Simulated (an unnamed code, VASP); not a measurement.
# Au in VASP and in the unnamed code

```
Au
1.0
     0.00000    2.02383    2.02383
     2.02383    0.00000    2.02383
     2.02383    2.02383    0.00000
Au
1
Direct
  0.00000 0.00000 0.00000
```

Alike in both runs: task relaxation of cell and atoms; functional LDA; k mesh 16 × 16 × 16; occupations fermi-dirac, width 0.15 eV; no spin polarisation.

|  | VASP | unnamed code |
| --- | --- | --- |
| version | VASP 6.6.1 | unnamed code |
| potentials or method | VASP PAW LDA potentials, release 64 (Au), cutoff 600 eV | scalar-relativistic, plane waves, PAW |
| valence electrons in the cell | 11 | 19 |

The unnamed code gave:

```
gap on the k mesh at the Fermi level, each at its own relaxed structure (eV) : none
relaxed volume (Å³/atom)                                                     : 16.58
relaxed cell length with the largest relative difference (Å)                 : 2.862
```

Problem. What did VASP give for the same quantities?

Solution. gap on the k mesh at the Fermi level, each at its own relaxed structure (eV): none; relaxed volume (Å³/atom): 16.64; relaxed cell length with the largest relative difference (Å): 2.865.

LDA's correlation is that of Perdew and Zunger in VASP and of Perdew and Wang (1992) in the unnamed code. A gap of «none» marks a metal or a gap that the smearing closes. VASP's potentials hold 11 valence electrons a cell and the unnamed code's 19, so a difference there can come from the potentials and not from the codes.

Neither program's run includes spin-orbit coupling.

How long it took:

|  | VASP | unnamed code |
| --- | --- | --- |
| wall time | not given | 2.4 s |
| run on | 1 core | 4 threads |
| processor | Intel Xeon 8259CL | Arm Neoverse V1 |
| launch command | `mpirun -np 1 vasp_std > vasp.out` | `dft run input.yaml --threads 4 --pin off --max-ram 10240MiB --backend cpu --events-out ev --progress --plain --runs-dir out` |

Each run was timed once on a shared host, so it is rough. The unnamed code's time covers its whole relaxation, of 4 steps. The unnamed code was a development build.
